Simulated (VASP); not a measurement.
Input of a VASP 6.6.1 run:

File INCAR:

```
SYSTEM = ZnSiP2
GGA = PS
ISMEAR = 0
SIGMA = 0.03
LWAVE = .FALSE.
LCHARG = .FALSE.
ISIF = 2
ISYM = 0
PREC = Accurate
LASPH = .TRUE.
LREAL = .FALSE.
ALGO = Normal
EDIFF = 1E-6
NELM = 120
GGA_COMPAT = .FALSE.
ENCUT = 440
EFERMI = MIDGAP
NSIM = 4
```

The input KPOINTS:

```
k-points
0
Gamma
  1 1 1
```

POSCAR

```
ZnSiP2
1.0
   -5.3734064728      5.3734064728     10.4600612636
    5.3734064728     -5.3734064728     10.4600612636
    2.6867032364      2.6867032364     -5.2300306318
Zn P Si
8 16 8
Direct
    0.3748500000      0.1282950000      0.5068970000
    0.3811090000      0.6245330000      0.5066450000
    0.8760580000      0.1239750000      0.4955040000
    0.8761170000      0.6199580000      0.4890220000
    0.0020430000      0.0065480000      0.0099760000
    0.0007040000      0.4988860000     -0.0067270000
    0.5004570000      0.0005060000      0.0102410000
    0.5020280000      0.5046840000      0.0115800000
    0.0710280000      0.3137580000      0.0179010000
    0.0723270000      0.8185200000      0.0253700000
    0.5698350000      0.3145260000      0.0228730000
    0.5725540000      0.8167360000      0.0259480000
    0.3023140000      0.0544980000      0.9672750000
    0.3018070000      0.5630050000      0.9810550000
    0.8037880000      0.0639050000      0.9895800000
    0.7988020000      0.5624090000      0.9783590000
    0.4394690000      0.4272470000      0.4747400000
    0.4425550000      0.9255410000      0.4865910000
    0.9332650000      0.4291500000      0.4750970000
    0.9374440000      0.9288430000      0.4893480000
    0.1856210000      0.1915650000      0.5132260000
    0.1872910000      0.6968210000      0.5204940000
    0.6871350000      0.1947210000      0.5172150000
    0.6836020000      0.6971260000      0.5132790000
    0.1254900000      0.3779390000      0.5081250000
    0.1268290000      0.8818490000      0.5144500000
    0.6232800000      0.3677750000      0.4933580000
    0.6214130000      0.8770010000      0.5041230000
    0.2475440000      0.2478880000     -0.0119530000
    0.2477880000      0.7525040000     -0.0046770000
    0.7466860000      0.2420810000     -0.0133730000
    0.7456630000      0.7436930000     -0.0155260000
```

Potentials or basis: VASP PAW PBE potentials, release 64 (Zn, P, Si).

Run with:

```sh
$ cat potpaw_PBE.64/Zn/POTCAR potpaw_PBE.64/P/POTCAR potpaw_PBE.64/Si/POTCAR > POTCAR
$ mpirun -np 8 vasp_std > vasp.out
```

**Question.** What does it give for the largest force?

**Answer.** 1.975 eV/Å.

**Question.** What does it give for the band gap on the k mesh?

**Answer.** 1.18 eV.

**Question.** What does it give for the pressure?

**Answer.** -1.0 GPa.

Stress tensor (GPa, compression positive):
```
-0.14 -1.69  2.44
-1.69  0.00  2.33
 2.44  2.33 -2.94
```

Caveat: the k points lie up to 1.02 Å⁻¹ apart; the cell differs from its parent crystal (atoms moved at random); the PAW data sets were made with another functional, which shifts forces and pressure a little; an odd mesh through Γ misses points on the zone boundary, where band edges can lie.

Timing: the PBEsol single point behind this (32 atoms in its input) took 48 s (wall time) on 8 MPI ranks of Intel Xeon Platinum 8488C (Sapphire Rapids). The host was shared with other jobs.
